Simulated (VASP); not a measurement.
# KBr in VASP: a series of runs

The runs below take KBr through single point, with HSE06.

All numbers are computed with VASP 6.6.1; they aren't measurements. Logs are shortened: lines on timing, memory, paths and dates and some standing lists are left out, and cuts for length are marked.

## (1) The cell of the first run

It takes space group R-3m (No. 166, trigonal). Conventional cell: a = 4.670 Å, b = 4.670 Å, c = 11.497 Å, α = 90.00°, β = 90.00°, γ = 120.00°. K (site symmetry -3m) has 6 Br at 3.31 Å within 4.4 Å. Br (site symmetry -3m) has 6 K at 3.31 Å within 4.4 Å.

## (2) Single point, HSE06 (strain along [111] +0.5%)

The input, POSCAR:

```
KBr
1.0
    0.0110074928      3.3132553269      3.3132553269
    3.3132553269      0.0110074928      3.3132553269
    3.3132553269      3.3132553269      0.0110074928
K Br
1 1
Direct
    0.0000000000      0.0000000000      0.0000000000
    0.5000000000      0.5000000000      0.5000000000
```

The input, INCAR.step1:

```
PREC = Accurate
ENCUT = 520
EDIFF = 1E-5
ISMEAR = 0
SIGMA = 0.01
LREAL = F
LASPH = T
NELM = 60
ALGO = Normal
ISIF = 2
LWAVE = T
LCHARG = F
GGA = PE
NBANDS = 15
```

The input, INCAR.step2:

```
PREC = Accurate
ENCUT = 520
EDIFF = 1E-7
ISMEAR = 0
SIGMA = 0.01
LREAL = F
LASPH = T
NELM = 60
ALGO = Normal
ISIF = 2
LWAVE = F
LCHARG = F
GGA = PE
LHFCALC = T
HFSCREEN = 0.2079
PRECFOCK = Normal
ISTART = 1
NBANDS = 15
```

The input, KPOINTS:

```
regular mesh
0
Gamma
  4 4 4
```

Potentials or basis: VASP PAW PBE potentials, release 64 (K_sv, Br).

Run with:

```sh
> cat potpaw_PBE.64/K_sv/POTCAR potpaw_PBE.64/Br/POTCAR > POTCAR
> cp INCAR.step1 INCAR
> mpirun -np 1 vasp_std > vasp.out
> cp INCAR.step2 INCAR
> mpirun -np 1 vasp_std > vasp.out
```

OUTCAR:

```text
PREC = Accurate
   ENCUT = 520
   EDIFF = 1E-7
   ISMEAR = 0
   LREAL = F
   LASPH = T
   NELM = 60
   ISIF = 2
   GGA = PE
   LHFCALC = T
   HFSCREEN = 0.2079
   PRECFOCK = Normal
   ISTART = 1

 ion  position               nearest neighbor table
   1  0.000  0.000  0.000-
   2  0.500  0.500  0.500-

  LATTYP: Found a trigonal (rhomboedric) cell.
 ALAT       =     4.6856635482
 COS(alpha) =     0.5033194815

  Lattice vectors:

 A1 = (   0.0110074928,   3.3132553269,   3.3132553269)
 A2 = (   3.3132553269,   0.0110074928,   3.3132553269)
 A3 = (   3.3132553269,   3.3132553269,   0.0110074928)

Analysis of symmetry for initial positions (statically):
=====================================================================
 Subroutine PRICEL returns:
 Original cell was already a primitive cell.

 Routine SETGRP: Setting up the symmetry group for a
 trigonal (rhombohedral) supercell.

 Subroutine GETGRP returns: Found 12 space group operations
 (whereof 12 operations were pure point group operations)
 out of a pool of 12 trial point group operations.

The static configuration has the point symmetry D_3d.

Analysis of symmetry for dynamics (positions and initial velocities):
=====================================================================
 Subroutine PRICEL returns:
 Original cell was already a primitive cell.

 Routine SETGRP: Setting up the symmetry group for a
 trigonal (rhombohedral) supercell.

 Subroutine GETGRP returns: Found 12 space group operations
 (whereof 12 operations were pure point group operations)
 out of a pool of 12 trial point group operations.

The dynamic configuration has the point symmetry D_3d.

 Subroutine INISYM returns: Found 12 space group operations
 (whereof 12 operations are pure point group operations),
 and found     1 'primitive' translations

----------------------------------------------------------------------------------------

                                     Primitive cell

  volume of cell :      72.3811

  direct lattice vectors                    reciprocal lattice vectors
     0.011007493  3.313255327  3.313255327    -0.151663113  0.151160918  0.151160918
     3.313255327  0.011007493  3.313255327     0.151160918 -0.151663113  0.151160918
     3.313255327  3.313255327  0.011007493     0.151160918  0.151160918 -0.151663113

  length of vectors
     4.685663548  4.685663548  4.685663548     0.262108653  0.262108653  0.262108653

  position of ions in fractional coordinates (direct lattice)
     0.000000000  0.000000000  0.000000000
     0.500000000  0.500000000  0.500000000

  ion indices of the primitive-cell ions
   primitive index   ion index
                 1           1
                 2           2

----------------------------------------------------------------------------------------

 KPOINTS: regular mesh

Automatic generation of k-mesh.
 Grid dimensions read from file:
 generate k-points for:    4    4    4

 Generating k-lattice:

  Cartesian coordinates                     Fractional coordinates (reciprocal lattice)
    -0.037915778  0.037790229  0.037790229     0.250000000  0.000000000  0.000000000
     0.037790229 -0.037915778  0.037790229     0.000000000  0.250000000  0.000000000
     0.037790229  0.037790229 -0.037915778     0.000000000  0.000000000  0.250000000

  Length of vectors
     0.065527163  0.065527163  0.065527163

  Shift w.r.t. Gamma in fractional coordinates (k-lattice)
     0.000000000  0.000000000  0.000000000

 Subroutine IBZKPT returns following result:
 ===========================================

 Found     13 irreducible k-points:

 Following reciprocal coordinates:
            Coordinates               Weight
  0.000000  0.000000  0.000000      1.000000
  0.250000  0.000000  0.000000      6.000000
  0.500000  0.000000  0.000000      3.000000
  0.250000  0.250000  0.000000      6.000000
  0.500000  0.250000  0.000000     12.000000
 -0.250000  0.250000  0.000000      6.000000
  0.500000  0.500000  0.000000      3.000000
  0.250000  0.250000  0.250000      2.000000
  0.500000  0.250000  0.250000      6.000000
 -0.250000  0.250000  0.250000      6.000000
  0.500000  0.500000  0.250000      6.000000
 -0.250000  0.500000  0.250000      6.000000
  0.500000  0.500000  0.500000      1.000000
   k-points           NKPTS =     13   k-points in BZ     NKDIM =     64   number of bands    NBANDS=     15
   number of dos      NEDOS =    301   number of ions     NIONS =      2
   total plane-waves  NPLWV =  46656
   dimension x,y,z NGX =    36 NGY =   36 NGZ =   36
   dimension x,y,z NGXF=    72 NGYF=   72 NGZF=   72
   ions per type =               1   1
   NGX,Y,Z   is equivalent  to a cutoff of  12.77, 12.77, 12.77 a.u.
   NGXF,Y,Z  is equivalent  to a cutoff of  25.55, 25.55, 25.55 a.u.
 SYSTEM =  unknown system
   PREC   = accura    normal or accurate (medium, high low for compatibility)
   ISTART =      1    job   : 0-new  1-cont  2-samecut
   ICHARG =      0    charge: 1-file 2-atom 10-const
   ISPIN  =      1    spin polarized calculation?
   LNONCOLLINEAR =      F non collinear calculations
   LSORBIT =      F    spin-orbit coupling
   LASPH  =      T    aspherical Exc in radial PAW
   ENCUT  =  520.0 eV  38.22 Ry    6.18 a.u.   8.71  8.71  8.71*2*pi/ulx,y,z
   NELM   =     60;   NELMIN=  2; NELMDL=  0     # of ELM steps
   EDIFF  = 0.1E-06   stopping-criterion for ELM
   LREAL  =      F    real-space projection
   EDIFFG = 0.1E-05   stopping-criterion for IOM
   NSW    =      0    number of steps for IOM
   IBRION =     -1    ionic relax: 0-MD 1-quasi-New 2-CG
   NFREE  =      0    steps in history (QN), initial steepest desc. (CG)
   ISIF   =      2    stress and relaxation
   ISYM   =      3    0-nonsym 1-usesym 2-fastsym
   POTIM  = 0.5000    time-step for ionic-motion
   TEBEG  =    0.0;   TEEND  =   0.0 temperature during run
   PSTRESS=    0.0 pullay stress
   NELECT =      16.0000    total number of electrons
   NUPDOWN=      -1.0000    fix difference up-down
   EMIN   =  10.00;   EMAX   =-10.00  energy-range for DOS
   EFERMI =   0.00;   METHOD = LEGACY
   ISMEAR =     0;   SIGMA  =   0.01  broadening in eV -4-tet -1-fermi 0-gaus
   EFERMI_NEDOS =   21; number of points for ismear=-14 and -15
   IALGO  =     38    algorithm
   IMIX   =      1    mixing-type and parameters
     AMIX     =   0.40;   BMIX     =  1.00
     AMIX_MAG =   1.60;   BMIX_MAG =  1.00
  volume/ion in A,a.u.               =      36.19       244.23
  Fermi-wavevector in a.u.,A,eV,Ry     =   0.989859  1.870561 13.331260  0.979820
  Thomas-Fermi vector in A             =   2.121487
   LORBIT       =      0    0 simple, 1 ext, 2 COOP (PROOUT), +10 PAW based schemes
   GGA     = PE    functional components
   LHFCALC =     T    Hartree Fock is set to
   PRECFOCK=normal    Normal, Fast or Accurate (Low or Medium for compatibility)
   ENCUT4O =  -1.0   cutoff for four orbital integrals eV
   NKREDX  =     1    reduce k-point grid by
   NKREDY  =     1    reduce k-point grid by
   NKREDZ  =     1    reduce k-point grid by
   AEXX    =    0.2500 exact exchange contribution
   HFSCREEN=    0.2079 screening length (either q_TF or 0.3 A-1)
   HFSCREENC=   0.2079 screening length for correlation (either q_TF or 0.3 A-1)
   ENCUTFOCK=  -1.0 apply spherical cutoff to Coloumb kernel
   IVDW    =     0    specifies the selected vdW correction
   LEPSILON=     F    determine dielectric tensor
   LRPA    =     F    only Hartree local field effects (RPA)
 non-spin polarized calculation
 Gauss-broadening in eV      SIGMA  =   0.01
  energy-cutoff  :      520.00
  volume of cell :       72.38
 maximum number of plane-waves:      1964
 NGX is ok and might be reduce to    36

 number of electron      15.9999997 magnetization

 Free energy of the ion-electron system (eV)
  ---------------------------------------------------
  ext. energy  EPLUGINS =         0.00000000
  ---------------------------------------------------
  free energy    TOTEN  =        -7.17037737 eV

  energy without entropy =       -7.17037737  energy(sigma->0) =       -7.17037737

 E-fermi :  -2.5039     XC(G=0):  -6.1604

 val. band max:       -2.6357084137   @ k =   0.0000   0.0000   0.0000
 cond. band min:       2.9391737723   @ k =   0.0000   0.0000   0.0000
 fundamental gap:      5.5748821860
 Fermi energy:        -2.5039341453

 k-point     1 :       0.0000    0.0000    0.0000
  band No.  band energies     occupation
      1     -32.6220      2.00000
      2     -15.9538      2.00000
      3     -14.7454      2.00000
      4     -14.7454      2.00000
      5     -14.7450      2.00000
      6      -2.6471      2.00000
      7      -2.6357      2.00000
      8      -2.6357      2.00000
      9       2.9392      0.00000
     10       6.2975      0.00000
     11       6.3399      0.00000
     12       6.3399      0.00000
     13       7.2728      0.00000
     14       7.2728      0.00000
     15      10.0896      0.00000

 k-point     2 :       0.2500    0.0000    0.0000
  band No.  band energies     occupation
      1     -32.6192      2.00000
      2     -16.0446      2.00000
      3     -14.7474      2.00000
      4     -14.7467      2.00000
      5     -14.6112      2.00000
      6      -3.3181      2.00000
      7      -2.8209      2.00000
      8      -2.8111      2.00000
      9       4.2059      0.00000
     10       6.1369      0.00000
     11       7.0449      0.00000
     12       7.0817      0.00000
     13       8.0591      0.00000
     14       8.0682      0.00000
     15      11.1596      0.00000
[... 167 lines left out ...]
      3     -14.8092      2.00000
      4     -14.8074      2.00000
      5     -14.6470      2.00000
      6      -3.2581      2.00000
      7      -3.2540      2.00000
      8      -3.1911      2.00000
      9       6.0019      0.00000
     10       6.0049      0.00000
     11       6.9289      0.00000
     12       7.8465      0.00000
     13       9.5007      0.00000
     14       9.9195      0.00000
     15      10.1201      0.00000

 k-point    13 :       0.5000    0.5000    0.5000
  band No.  band energies     occupation
      1     -32.6165      2.00000
      2     -16.1245      2.00000
      3     -14.7488      2.00000
      4     -14.7488      2.00000
      5     -14.4864      2.00000
      6      -3.8576      2.00000
      7      -2.9685      2.00000
      8      -2.9685      2.00000
      9       5.0934      0.00000
     10       6.9054      0.00000
     11       8.7153      0.00000
     12       8.7153      0.00000
     13       8.7332      0.00000
     14       8.7332      0.00000
     15       9.8234      0.00000

------------------------ aborting loop because EDIFF is reached ----------------------------------------

  FORCE on cell =-STRESS in cart. coord.  units (eV):
  Direction    XX          YY          ZZ          XY          YZ          ZX
  --------------------------------------------------------------------------------------
  -------------------------------------------------------------------------------------
  Total        0.1667345      0.1667345      0.1667345     -0.0081266     -0.0081266     -0.0081266
  in kB        3.6907188      3.6907188      3.6907188     -0.1798841     -0.1798841     -0.1798841
  external PRESSURE =       3.6907188 kB  Pullay stress =       0.0000000 kB

 VOLUME and BASIS-vectors are now :
 -----------------------------------------------------------------------------
  energy-cutoff  :      520.00
  volume of cell :       72.38
      direct lattice vectors                 reciprocal lattice vectors
     0.011007493  3.313255327  3.313255327    -0.151663113  0.151160918  0.151160918
     3.313255327  0.011007493  3.313255327     0.151160918 -0.151663113  0.151160918
     3.313255327  3.313255327  0.011007493     0.151160918  0.151160918 -0.151663113

 POSITION                                       TOTAL-FORCE (eV/Angst)
 -----------------------------------------------------------------------------------
      0.00000      0.00000      0.00000         0.000000     -0.000000     -0.000000
      3.31876      3.31876      3.31876        -0.000000      0.000000      0.000000
 -----------------------------------------------------------------------------------
    total drift:                                0.000001     -0.000001      0.000002

  FREE ENERGIE OF THE ION-ELECTRON SYSTEM (eV)
  ---------------------------------------------------
  free  energy   TOTEN  =        -7.1703773731 eV

  energy  without entropy=       -7.1703773731  energy(sigma->0) =       -7.17037737
```

It took 10 min on 1 thread of Intel Xeon 6975P-C (Granite Rapids), shared host; peak memory 0.32 GiB.

What came out:

```
Free energy            : -7.1704 eV
Pressure               : 0.4 GPa
Band gap on the k mesh : 5.57 eV
```

Levels at points of the mesh, in eV from the valence-band top:
```csv
k point,band 6,band 7,band 8,band 9,band 10,band 11
"(0.00, 0.00, 0.00)",-0.01,0.00,0.00,5.57,8.93,8.98
"(0.50, 0.00, 0.00)",-1.22,-0.35,-0.34,7.73,9.56,11.33
"(0.50, 0.50, 0.00)",-0.86,-0.31,-0.30,7.07,8.46,10.73
"(0.50, 0.50, 0.50)",-1.22,-0.33,-0.33,7.73,9.54,11.35
```

Caveat: the cell differs from its parent crystal (strain along [111] +0.5%); the PAW data sets were made with another functional, which shifts forces and pressure a little.

## (3) Single point, HSE06 (epitaxial xy strain +0.5%)

The input, POSCAR:

```
KBr
1.0
    0.0000000000      3.3187590733      3.3011016647
    3.3187590733      0.0000000000      3.3011016647
    3.3187590733      3.3187590733      0.0000000000
K Br
1 1
Direct
    0.0000000000      0.0000000000      0.0000000000
    0.5000000000      0.5000000000      0.5000000000
```

The input, INCAR.step1:

```
SYSTEM = KBr
  ALGO = Normal
  EDIFF = 1E-5
  ENCUT = 520
  GGA = PE
  ISIF = 2
  ISMEAR = 0
  LASPH = .True.
  LCHARG = .False.
  LREAL = .False.
  LWAVE = .True.
  NBANDS = 15
  NELM = 60
  PREC = Accurate
  SIGMA = 0.01
```

The input, INCAR.step2:

```
SYSTEM = KBr
  ALGO = Normal
  EDIFF = 1E-7
  ENCUT = 520
  GGA = PE
  HFSCREEN = 0.2079
  ISIF = 2
  ISMEAR = 0
  ISTART = 1
  LASPH = .True.
  LCHARG = .False.
  LHFCALC = .True.
  LREAL = .False.
  LWAVE = .False.
  NBANDS = 15
  NELM = 60
  PREC = Accurate
  PRECFOCK = Normal
  SIGMA = 0.01
```

The input, KPOINTS:

```
k-points
0
Gamma
  4 4 4
  0 0 0
```

Potentials or basis: VASP PAW PBE potentials, release 64 (K_sv, Br).

Run with:

```sh
> cat potpaw_PBE.64/K_sv/POTCAR potpaw_PBE.64/Br/POTCAR > POTCAR
> cp INCAR.step1 INCAR
> mpirun -np 1 vasp_std > vasp.out
> cp INCAR.step2 INCAR
> mpirun -np 1 vasp_std > vasp.out
```

It took 9 min on 1 thread of Intel Xeon 6975P-C (Granite Rapids), shared host; peak memory 0.32 GiB.

The run converged. Its results:

```yaml
Free_energy: -7.1710 eV
Pressure: 0.3 GPa
Band_gap_on_the_k_mesh: 5.56 eV
```

Stress tensor (GPa, compression positive):
```
0.24 0.00 0.00
0.00 0.24 0.00
0.00 0.00 0.41
```

Levels at points of the mesh, in eV from the valence-band top:
```csv
k point,band 5,band 6,band 7,band 8,band 9,band 10,band 11,band 12
"(0.00, 0.00, 0.00)",-12.12,0.00,0.00,0.00,5.56,8.95,8.95,8.98
"(0.50, 0.00, 0.00)",-11.86,-1.21,-0.33,-0.33,7.72,9.54,11.31,11.35
"(0.50, 0.50, 0.00)",-12.15,-0.85,-0.31,-0.31,7.07,8.45,10.73,10.96
"(0.50, 0.00, 0.50)",-12.15,-0.86,-0.30,-0.30,7.08,8.44,10.70,10.95
```

Caveat: the cell differs from its parent crystal (epitaxial xy strain +0.5%); the PAW data sets were made with another functional, which shifts forces and pressure a little.

## (4) Single point, HSE06 (shear xy strain +3.0%)

The input, POSCAR:

```
KBr
1.0
    0.0495337175      3.3022478341      3.3022478341
    3.3022478341      0.0495337175      3.3022478341
    3.3517815516      3.3517815516      0.0000000000
K Br
1 1
Direct
    0.0000000000      0.0000000000      0.0000000000
    0.5000000000      0.5000000000      0.5000000000
```

The input, INCAR.step1:

```
ALGO = Normal ; EDIFF = 1E-5
ENCUT = 520 ; GGA = PE
ISIF = 2 ; ISMEAR = 0
LASPH = T ; LCHARG = F
LREAL = F ; LWAVE = T
NBANDS = 15 ; NELM = 60
PREC = Accurate ; SIGMA = 0.01
```

The input, INCAR.step2:

```
ALGO = Normal ; EDIFF = 1E-6
ENCUT = 520 ; GGA = PE
HFSCREEN = 0.2079 ; ISIF = 2
ISMEAR = 0 ; ISTART = 1
LASPH = T ; LCHARG = F
LHFCALC = T ; LREAL = F
LWAVE = F ; NBANDS = 15
NELM = 60 ; PREC = Accurate
PRECFOCK = Normal ; SIGMA = 0.01
```

The input, KPOINTS:

```
k-points
0
Gamma
  4 4 4
```

Run with:

```sh
> cat potpaw_PBE.64/K_sv/POTCAR potpaw_PBE.64/Br/POTCAR > POTCAR
> cp INCAR.step1 INCAR
> mpirun -np 1 vasp_std > vasp.out
> cp INCAR.step2 INCAR
> mpirun -np 1 vasp_std > vasp.out
```

It took 11 min on 1 thread of Intel Xeon 6975P-C (Granite Rapids), shared host; peak memory 0.32 GiB.

Results (log left out):

* Free energy: -7.1683 eV
* Pressure: 0.4 GPa
* Band gap on the k mesh: 5.56 eV

Stress tensor (GPa, compression positive):
```
 0.45 -0.16  0.00
-0.16  0.45  0.00
 0.00  0.00  0.44
```

Levels at points of the mesh, in eV from the valence-band top:
```
           k point  band 4  band 5  band 6  band 7  band 8  band 9  band 10  band 11  band 12  band 13
(0.00, 0.00, 0.00)  -12.13  -12.13   -0.07   -0.04    0.00    5.56     8.80     8.93     9.06     9.88
(0.50, 0.00, 0.00)  -12.13  -11.88   -1.26   -0.42   -0.38    7.70     9.59    11.20    11.30    11.37
(0.50, 0.50, 0.00)  -12.17  -12.17   -0.90   -0.39   -0.29    7.03     8.45    10.73    10.94    11.26
(0.00, 0.00, 0.50)  -12.13  -11.87   -1.27   -0.37   -0.33    7.71     9.49    11.23    11.31    11.40
(0.50, 0.00, 0.50)  -12.17  -12.17   -0.90   -0.34   -0.34    7.03     8.44    10.73    10.93    11.25
```

Caveat: the cell differs from its parent crystal (shear xy strain +3.0%); the PAW data sets were made with another functional, which shifts forces and pressure a little.

## (5) Overview

```tsv
cell	gap on the mesh (eV)	pressure (GPa)
a = 4.686 Å, angles 59.8°, 2 atoms	5.57	0.4
a = 4.681, b = 4.681, c = 4.693 Å, angles 59.9, 59.9, 60.2°, 2 atoms	5.56	0.3
a = 4.670, b = 4.670, c = 4.740 Å, angles 59.5, 59.5, 59.0°, 2 atoms	5.56	0.4
```

Alike in all rows: task single point; level HSE06; potentials or basis VASP PAW PBE potentials, release 64 (K_sv, Br); no spin polarisation; k mesh 4 × 4 × 4; cutoff (eV) 520; smearing gaussian 0.01 eV.

Caveats: the PAW data sets were made with another functional, which shifts forces and pressure a little.

Total energies depend on the potentials used, so only differences within one code and one set of settings carry meaning.
